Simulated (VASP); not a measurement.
# HoS4 (P6/mmm) in VASP: a series of runs, part 2 of 2

VASP 6.6.1.

## (3) Single point, PBE

This run uses another cell than the first one, of 26.72 Å³/atom.

File INCAR:

```
ALGO = Normal
EDIFF = 1E-6
ENCUT = 500
GGA = PE
GGA_COMPAT = False
ISIF = 2
ISMEAR = 0
LASPH = True
LCHARG = False
LMAXMIX = 6
LREAL = False
LWAVE = False
NBANDS = 24
NELM = 200
PREC = Accurate
SIGMA = 0.1
```

File KPOINTS:

```
k-points
0
Gamma
  3 3 4
```

File POSCAR:

```
HoS4
1.0
    5.9577734700      0.0000000000      0.0000000000
   -2.9788867400      5.1595831800      0.0000000000
    0.0000000000      0.0000000000      4.3463999600
Ho S
1 4
Direct
    0.0000000000      0.0000000000      0.0000000000
    0.5000000000      0.0000000000      0.5000000000
    0.0000000000      0.5000000000      0.5000000000
    0.5000000000      0.5000000000      0.5000000000
    0.0000000000      0.0000000000      0.5000000000
```

Potentials or basis: VASP PAW PBE potentials, release 64 (Ho_3, S), 4f in core.

Started as:

```
$ cat potpaw_PBE.64/Ho_3/POTCAR potpaw_PBE.64/S/POTCAR > POTCAR
$ mpirun -np 1 vasp_std > vasp.out
```

OUTCAR:

```text
EDIFF = 1E-6
   ENCUT = 500
   GGA = PE
   ISIF = 2
   ISMEAR = 0
   LASPH = True
   LREAL = False
   NELM = 200
   PREC = Accurate

 ion  position               nearest neighbor table
   1  0.000  0.000  0.000-   5 2.17   5 2.17
   2  0.500  0.000  0.500-
   3  0.000  0.500  0.500-
   4  0.500  0.500  0.500-
   5  0.000  0.000  0.500-   1 2.17   1 2.17

  LATTYP: Found a hexagonal cell.
 ALAT       =     5.9577734700
 C/A-ratio  =     0.7295342768

  Lattice vectors:

 A1 = (   5.9577734700,   0.0000000000,   0.0000000000)
 A2 = (  -2.9788867400,   5.1595831800,   0.0000000000)
 A3 = (   0.0000000000,   0.0000000000,   4.3463999600)

Analysis of symmetry for initial positions (statically):
=====================================================================
 Subroutine PRICEL returns:
 Original cell was already a primitive cell.

 Routine SETGRP: Setting up the symmetry group for a
 hexagonal supercell.
[... 154 lines left out ...]
  free energy    TOTEN  =       -16.93248901 eV

  energy without entropy =      -16.89358495  energy(sigma->0) =      -16.91303698

 E-fermi :   2.3857     XC(G=0):  -8.6970

 val. band max:        2.3584443896   @ k =   0.3333   0.0000   0.0000
 cond. band min:       2.4182396113   @ k =   0.3333   0.0000   0.2500
 fundamental gap:      0.0597952217
 Fermi energy:         2.3856981271

 k-point     1 :       0.0000    0.0000    0.0000
  band No.  band energies     occupation
      1     -22.5791      2.00000
      2     -21.9539      2.00000
      3     -21.9539      2.00000
      4     -11.8792      2.00000
      5      -9.7631      2.00000
      6      -8.5850      2.00000
[... 232 lines left out ...]
     23       8.7082      0.00000
     24       8.7087      0.00000

------------------------ aborting loop because EDIFF is reached ----------------------------------------

  FORCE on cell =-STRESS in cart. coord.  units (eV):
  Direction    XX          YY          ZZ          XY          YZ          ZX
  --------------------------------------------------------------------------------------
  -------------------------------------------------------------------------------------
  Total       -7.2259623     -7.2259623     29.7903217      0.0000000      0.0000000      0.0000000
  in kB      -86.6518778    -86.6518779    357.2378630      0.0000001      0.0000000      0.0000000
  external PRESSURE =      61.3113691 kB  Pullay stress =       0.0000000 kB

 VOLUME and BASIS-vectors are now :
 -----------------------------------------------------------------------------
  energy-cutoff  :      500.00
  volume of cell :      133.61
      direct lattice vectors                 reciprocal lattice vectors
     5.957773470  0.000000000  0.000000000     0.167847939  0.096907053  0.000000000
    -2.978886740  5.159583180  0.000000000     0.000000000  0.193814106  0.000000000
     0.000000000  0.000000000  4.346399960     0.000000000  0.000000000  0.230075467

 POSITION                                       TOTAL-FORCE (eV/Angst)
 -----------------------------------------------------------------------------------
      0.00000      0.00000      0.00000         0.000000      0.000000      0.000000
      2.97889      0.00000      2.17320         0.000000      0.000000      0.000000
     -1.48944      2.57979      2.17320        -0.000000      0.000000      0.000000
      1.48944      2.57979      2.17320        -0.000000      0.000000      0.000000
      0.00000      0.00000      2.17320        -0.000000      0.000000      0.000000
 -----------------------------------------------------------------------------------
    total drift:                                0.000000      0.000000     -0.000000

  FREE ENERGIE OF THE ION-ELECTRON SYSTEM (eV)
  ---------------------------------------------------
  free  energy   TOTEN  =       -16.9324890091 eV

  energy  without entropy=      -16.8935849505  energy(sigma->0) =      -16.91303698
```

stdout:

```text
POSCAR found type information on POSCAR HoS
 POSCAR found :  2 types and       5 ions
 scaLAPACK will be used
 LDA part: xc-table for (Slater+PW92), standard interpolation
 POSCAR, INCAR and KPOINTS ok, starting setup
 FFT: planning ... GRIDC
 FFT: planning ... GRID_SOFT
 FFT: planning ... GRID
 WAVECAR not read
 entering main loop
```

Wall time 47 s (1 thread of AMD EPYC 9R14 (Zen 4), shared host); peak memory 0.22 GiB.

What came out:

| Property | Result |
| --- | --- |
| Free energy | -16.9325 eV |
| Pressure | 6.1 GPa |
| Band gap on the k mesh | zero (an odd number of electrons rules out a gap without spin polarisation) |

Caveat: the k points lie up to 0.41 Å⁻¹ apart, too coarse for converged energies and pressures of a metal; spin-orbit coupling is left out, which moves the levels of the heavy elements; the 4f electrons are frozen in the core, so they carry no moment and show no levels; the run has no spin polarisation. Spin polarisation is off, so any magnetic state and its effect on volume and gap are missing.

## (4) Single point, PBE

This run uses another cell than the first one, of 25.26 Å³/atom.

File INCAR:

```
SYSTEM = HoS4
  PREC = Accurate
  ENCUT = 500
  EDIFF = 1E-6
  ISMEAR = 0
  SIGMA = 0.1
  LREAL = .FALSE.
  LASPH = .TRUE.
  NELM = 200
  ALGO = Normal
  ISIF = 2
  LWAVE = .FALSE.
  LCHARG = .TRUE.
  GGA = PE
  LELF = .TRUE.
  LVHAR = .TRUE.
  NBANDS = 24
  GGA_COMPAT = .FALSE.
  LMAXMIX = 6
```

File KPOINTS:

```
Automatic mesh
0
G
  6 6 4
  0 0 0
```

Edit POSCAR of step 3 so:

```diff
@@ -2,5 +2,5 @@
 1.0
-    5.9577734700      0.0000000000      0.0000000000
-   -2.9788867400      5.1595831800      0.0000000000
-    0.0000000000      0.0000000000      4.3463999600
+    5.4512647907      0.0000000000      0.0000000000
+   -2.7256323953      4.7209337915      0.0000000000
+    0.0000000000      0.0000000000      4.9086423220
 Ho S
```

Potentials or basis: VASP PAW PBE potentials, release 64 (Ho_3, S), 4f in core.

Started as:

```
$ cat potpaw_PBE.64/Ho_3/POTCAR potpaw_PBE.64/S/POTCAR > POTCAR
$ mpirun -np 1 vasp_std > vasp.out
```

OUTCAR:

```text
SYSTEM = HoS4
   PREC = Accurate
   ENCUT = 500
   EDIFF = 1E-6
   ISMEAR = 0
   LREAL = .FALSE.
   LASPH = .TRUE.
   NELM = 200
   ISIF = 2
   GGA = PE

 ion  position               nearest neighbor table
   1  0.000  0.000  0.000-   5 2.45   5 2.45
   2  0.500  0.000  0.500-   4 2.73   4 2.73   5 2.73   5 2.73   3 2.73   3 2.73
   3  0.000  0.500  0.500-   5 2.73   5 2.73   4 2.73   4 2.73   2 2.73   2 2.73
   4  0.500  0.500  0.500-   2 2.73   2 2.73   3 2.73   3 2.73   5 2.73   5 2.73
   5  0.000  0.000  0.500-   1 2.45   1 2.45   3 2.73   3 2.73   2 2.73   2 2.73   4 2.73   4 2.73

  LATTYP: Found a hexagonal cell.
 ALAT       =     5.4512647907
 C/A-ratio  =     0.9004593448

  Lattice vectors:

 A1 = (   5.4512647907,   0.0000000000,   0.0000000000)
 A2 = (  -2.7256323953,   4.7209337915,   0.0000000000)
 A3 = (   0.0000000000,   0.0000000000,   4.9086423220)

Analysis of symmetry for initial positions (statically):
=====================================================================
 Subroutine PRICEL returns:
 Original cell was already a primitive cell.

 Routine SETGRP: Setting up the symmetry group for a
 hexagonal supercell.

 Subroutine GETGRP returns: Found 24 space group operations
 (whereof 24 operations were pure point group operations)
 out of a pool of 24 trial point group operations.

The static configuration has the point symmetry D_6h.

Analysis of symmetry for dynamics (positions and initial velocities):
=====================================================================
 Subroutine PRICEL returns:
 Original cell was already a primitive cell.

 Routine SETGRP: Setting up the symmetry group for a
 hexagonal supercell.

 Subroutine GETGRP returns: Found 24 space group operations
 (whereof 24 operations were pure point group operations)
 out of a pool of 24 trial point group operations.

The dynamic configuration has the point symmetry D_6h.

 Subroutine INISYM returns: Found 24 space group operations
 (whereof 24 operations are pure point group operations),
 and found     1 'primitive' translations

----------------------------------------------------------------------------------------

                                     Primitive cell

  volume of cell :     126.3242

  direct lattice vectors                    reciprocal lattice vectors
     5.451264791  0.000000000  0.000000000     0.183443666  0.105911250  0.000000000
    -2.725632395  4.720933792  0.000000000     0.000000000  0.211822500  0.000000000
     0.000000000  0.000000000  4.908642322     0.000000000  0.000000000  0.203722320

  length of vectors
     5.451264791  5.451264791  4.908642322     0.211822500  0.211822500  0.203722320

  position of ions in fractional coordinates (direct lattice)
     0.000000000  0.000000000  0.000000000
     0.500000000  0.000000000  0.500000000
     0.000000000  0.500000000  0.500000000
     0.500000000  0.500000000  0.500000000
     0.000000000  0.000000000  0.500000000

  ion indices of the primitive-cell ions
   primitive index   ion index
                 1           1
                 2           2
                 3           3
[... 25 lines left out ...]
 ===========================================

 Found     21 irreducible k-points:

 Following reciprocal coordinates:
            Coordinates               Weight
  0.000000  0.000000  0.000000      1.000000
  0.166667 -0.000000  0.000000      6.000000
  0.333333  0.000000  0.000000      6.000000
  0.500000  0.000000  0.000000      3.000000
  0.166667  0.166667  0.000000      6.000000
  0.333333  0.166667  0.000000     12.000000
[... 13 lines left out ...]
  0.333333  0.166667  0.500000     12.000000
  0.333333  0.333333  0.500000      2.000000
   k-points           NKPTS =     21   k-points in BZ     NKDIM =     21   number of bands    NBANDS=     24
   number of dos      NEDOS =    301   number of ions     NIONS =      5
   total plane-waves  NPLWV =  57600
   dimension x,y,z NGX =    40 NGY =   40 NGZ =   36
   dimension x,y,z NGXF=    80 NGYF=   80 NGZF=   72
   ions per type =               1   4
   NGX,Y,Z   is equivalent  to a cutoff of  12.20, 12.20, 12.19 a.u.
   NGXF,Y,Z  is equivalent  to a cutoff of  24.40, 24.40, 24.38 a.u.
 SYSTEM =  HoS4
   PREC   = accura    normal or accurate (medium, high low for compatibility)
   ISTART =      0    job   : 0-new  1-cont  2-samecut
   ICHARG =      2    charge: 1-file 2-atom 10-const
   ISPIN  =      1    spin polarized calculation?
   LNONCOLLINEAR =      F non collinear calculations
   LSORBIT =      F    spin-orbit coupling
   LASPH  =      T    aspherical Exc in radial PAW
   ENCUT  =  500.0 eV  36.75 Ry    6.06 a.u.   9.94  9.94  8.95*2*pi/ulx,y,z
   NELM   =    200;   NELMIN=  2; NELMDL= -5     # of ELM steps
   EDIFF  = 0.1E-05   stopping-criterion for ELM
   LREAL  =      F    real-space projection
   EDIFFG = 0.1E-04   stopping-criterion for IOM
   NSW    =      0    number of steps for IOM
   IBRION =     -1    ionic relax: 0-MD 1-quasi-New 2-CG
   NFREE  =      0    steps in history (QN), initial steepest desc. (CG)
   ISIF   =      2    stress and relaxation
   ISYM   =      2    0-nonsym 1-usesym 2-fastsym
   POTIM  = 0.5000    time-step for ionic-motion
   TEBEG  =    0.0;   TEEND  =   0.0 temperature during run
   PSTRESS=    0.0 pullay stress
   NELECT =      33.0000    total number of electrons
   NUPDOWN=      -1.0000    fix difference up-down
   EMIN   =  10.00;   EMAX   =-10.00  energy-range for DOS
   EFERMI =   0.00;   METHOD = LEGACY
   ISMEAR =     0;   SIGMA  =   0.10  broadening in eV -4-tet -1-fermi 0-gaus
   EFERMI_NEDOS =   21; number of points for ismear=-14 and -15
   IALGO  =     38    algorithm
   IMIX   =      4    mixing-type and parameters
     AMIX     =   0.40;   BMIX     =  1.00
     AMIX_MAG =   1.60;   BMIX_MAG =  1.00
  volume/ion in A,a.u.               =      25.26       170.50
  Fermi-wavevector in a.u.,A,eV,Ry     =   1.046527  1.977650 14.901368  1.095220
  Thomas-Fermi vector in A             =   2.181369
   LORBIT       =      0    0 simple, 1 ext, 2 COOP (PROOUT), +10 PAW based schemes
   GGA     = PE    functional components
   LHFCALC =     F    Hartree Fock is set to
   AEXX    =    0.0000 exact exchange contribution
   IVDW    =     0    specifies the selected vdW correction
   LEPSILON=     F    determine dielectric tensor
   LRPA    =     F    only Hartree local field effects (RPA)
 non-spin polarized calculation
 Gauss-broadening in eV      SIGMA  =   0.10
  energy-cutoff  :      500.00
  volume of cell :      126.32
 maximum number of plane-waves:      3228
 NGX is ok and might be reduce to    40
   NGX = 19   NGY = 19   NGZ = 17

 number of electron      32.9999998 magnetization

 Free energy of the ion-electron system (eV)
  ---------------------------------------------------
  ext. energy  EPLUGINS =         0.00000000
  ---------------------------------------------------
  free energy    TOTEN  =       -19.61507340 eV

  energy without entropy =      -19.60124809  energy(sigma->0) =      -19.60816075

 E-fermi :   3.9236     XC(G=0):  -8.9177

 val. band max:        3.9037430180   @ k =   0.1667  -0.0000   0.0000
 cond. band min:       3.9968834157   @ k =   0.1667   0.1667   0.2500
 fundamental gap:      0.0931403978
 Fermi energy:         3.9235534031

 k-point     1 :       0.0000    0.0000    0.0000
  band No.  band energies     occupation
      1     -21.9260      2.00000
      2     -21.9260      2.00000
      3     -21.7420      2.00000
      4     -11.6983      2.00000
      5      -8.3831      2.00000
      6      -7.5152      2.00000
[... 556 lines left out ...]
     23       7.2197      0.00000
     24       7.2197      0.00000

------------------------ aborting loop because EDIFF is reached ----------------------------------------

  FORCE on cell =-STRESS in cart. coord.  units (eV):
  Direction    XX          YY          ZZ          XY          YZ          ZX
  --------------------------------------------------------------------------------------
  -------------------------------------------------------------------------------------
  Total       -0.1117643     -0.1117643      0.2434315     -0.0000000      0.0000000     -0.0000000
  in kB       -1.4175132     -1.4175132      3.0874555     -0.0000000      0.0000000     -0.0000000
  external PRESSURE =       0.0841430 kB  Pullay stress =       0.0000000 kB

 VOLUME and BASIS-vectors are now :
 -----------------------------------------------------------------------------
  energy-cutoff  :      500.00
  volume of cell :      126.32
      direct lattice vectors                 reciprocal lattice vectors
     5.451264791  0.000000000  0.000000000     0.183443666  0.105911250  0.000000000
    -2.725632395  4.720933792  0.000000000     0.000000000  0.211822500  0.000000000
     0.000000000  0.000000000  4.908642322     0.000000000  0.000000000  0.203722320

 POSITION                                       TOTAL-FORCE (eV/Angst)
 -----------------------------------------------------------------------------------
      0.00000      0.00000      0.00000         0.000000      0.000000      0.000000
      2.72563      0.00000      2.45432        -0.000000      0.000000      0.000000
     -1.36282      2.36047      2.45432         0.000000      0.000000      0.000000
      1.36282      2.36047      2.45432        -0.000000      0.000000      0.000000
      0.00000      0.00000      2.45432         0.000000      0.000000      0.000000
 -----------------------------------------------------------------------------------
    total drift:                                0.000000      0.000000     -0.000000

  FREE ENERGIE OF THE ION-ELECTRON SYSTEM (eV)
  ---------------------------------------------------
  free  energy   TOTEN  =       -19.6150734024 eV

  energy  without entropy=      -19.6012480907  energy(sigma->0) =      -19.60816075
```

Run time: 75 s. Hardware: 1 thread of AMD EPYC 9R14 (Zen 4), shared host; peak memory 0.22 GiB.

What came out:

| Quantity | Value |
| --- | --- |
| Free energy | -19.6151 eV |
| Pressure | 0.0 GPa |
| Band gap on the k mesh | zero (an odd number of electrons rules out a gap without spin polarisation) |

Stress tensor (GPa, compression positive):
```
-0.14  0.00  0.00
 0.00 -0.14  0.00
 0.00  0.00  0.31
```

Caveat: spin-orbit coupling is left out, which moves the levels of the heavy elements; the 4f electrons are frozen in the core, so they carry no moment and show no levels; the run has no spin polarisation. With open d or f shells a metallic result of PBE can be an artefact of self-interaction; +U or a hybrid may open a gap.

## (5) Summary

| cell | k mesh | gap on the mesh (eV) | pressure (GPa) |
| --- | --- | --- | --- |
| a = 5.393, b = 5.393, c = 4.931 Å, angles 90.0, 90.0, 120.0°, 5 atoms | 3 × 3 × 4 | none | 0.0 |
| a = 5.958, b = 5.958, c = 4.346 Å, angles 90.0, 90.0, 120.0°, 5 atoms | 3 × 3 × 4 | none | 6.1 |
| a = 5.451, b = 5.451, c = 4.909 Å, angles 90.0, 90.0, 120.0°, 5 atoms | 6 × 6 × 4 | none | 0.0 |

Alike in all rows: task single point; level PBE; potentials or basis VASP PAW PBE potentials, release 64 (Ho_3, S), 4f in core; no spin polarisation; cutoff (eV) 500; smearing gaussian 0.1 eV.

Caveats: some runs use coarse meshes; spin-orbit coupling is left out, which moves the levels of the heavy elements; the 4f electrons are frozen in the core, so they carry no moment and show no levels; the run has no spin polarisation.

Total energies depend on the potentials used, so only differences within one code and one set of settings carry meaning.
